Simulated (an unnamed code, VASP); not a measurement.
# Cu in VASP and in the unnamed code

```
Cu
1.0
    -1.42232    1.42232    1.29659
     1.42232   -1.42232    1.29659
     1.42232    1.42232   -1.29659
Cu
1
Direct
  0.00000 0.00000 0.00000
```

Alike in both runs: task single point; functional LDA; k mesh 24 × 24 × 24; occupations gaussian, width 0.15 eV; no spin polarisation.

|  | VASP | unnamed code |
| --- | --- | --- |
| version | VASP 6.6.1 | unnamed code |
| potentials or method | VASP PAW LDA potentials, release 64 (Cu_sv_GW) | scalar-relativistic, plane waves, PAW |
| plane-wave cutoff (eV) | 820 | 520 |
| valence electrons in the cell | 19 | 19 |

The unnamed code gave:

```
gap on the k mesh at the Fermi level (eV)                     : none
pressure (GPa)                                                : 8.6
traceless stress, the component that is largest in VASP (GPa) : 0.79
```

Estimate VASP's values.

gap on the k mesh at the Fermi level (eV): none; pressure (GPa): 8.0; traceless stress, the component that is largest in VASP (GPa): 0.81.

The unnamed code warns that its potentials were made for another functional, while VASP's fit it. LDA's correlation is that of Perdew and Zunger in VASP and of Perdew and Wang (1992) in the unnamed code. A gap of «none» marks a metal or a gap that the smearing closes.

How long it took:

|  | VASP | unnamed code |
| --- | --- | --- |
| wall time | not given | 5.7 s |
| run on | 1 core | 1 thread |
| processor | AMD EPYC 7R43 (Zen 3) | AMD EPYC 9R45 (Zen 5) |
| launch command | `mpirun -np 1 vasp_std > vasp.out` | `dft run input.yaml --threads 1 --pin off --max-ram 2048MiB --backend cpu --events-out ev --progress --plain --runs-dir out` |

Each time is that of a single run on a shared host, so it is rough. A run may also have computed things that aren't shown. The unnamed code was a development build.
